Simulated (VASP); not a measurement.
Write the native input for VASP 6.6.1 that does the following.

- Task: single point
- Functional: PBE
- Potentials or basis: VASP PAW PBE potentials, release 64 (Cs_sv)
- Cutoff: 520 eV
- k mesh: 7 × 7 × 2
- Occupations: fermi-dirac, width 0.05 eV
- Spin: no spin polarisation
- Dipole correction: no
- Further INCAR settings: ALGO = Normal; EDIFF = 1e-06; NBANDS = 26

The structure of Cs lies in POSCAR:

```
Cs
1.0
    4.0464251738      0.0000000000      0.0000000000
   -2.0232125869      3.5043069950      0.0000000000
    0.0000000000      0.0000000000     13.1508818147
Cs
4
Direct
    0.0000000000      0.0000000000      0.0000000000
    0.0000000000      0.0000000000      0.5000000000
    0.3333333333      0.6666666667      0.2500000000
    0.6666666667      0.3333333333      0.7500000000
```

This isn't the form of Cs at room conditions, which is bcc.

The input as run:

INCAR

```
PREC = Accurate
ENCUT = 520
EDIFF = 1E-6
ISMEAR = -1
SIGMA = 0.05
LREAL = F
LASPH = T
NELM = 80
ALGO = Normal
ISIF = 2
LWAVE = F
LCHARG = F
GGA = PE
NBANDS = 26
```

KPOINTS

```
Automatic mesh
0
Gamma
  7 7 2
```

Potentials or basis: VASP PAW PBE potentials, release 64 (Cs_sv).

Launch:

```sh
$ cat potpaw_PBE.64/Cs_sv/POTCAR > POTCAR
$ mpirun -np 1 vasp_std > vasp.out
```

It gave:

```yaml
Pressure: 5.8 GPa
Band_gap_on_the_k_mesh: zero (bands 18 and 19 overlap by 0.79 eV)
```

Caveat: the cell stands under pressure; spin-orbit coupling is left out, which moves the levels of the heavy elements.

It took 38 s on 1 thread of Intel(R) Xeon(R) 6975P-C (Granite Rapids), on a shared host, peak memory 0.3 GiB.
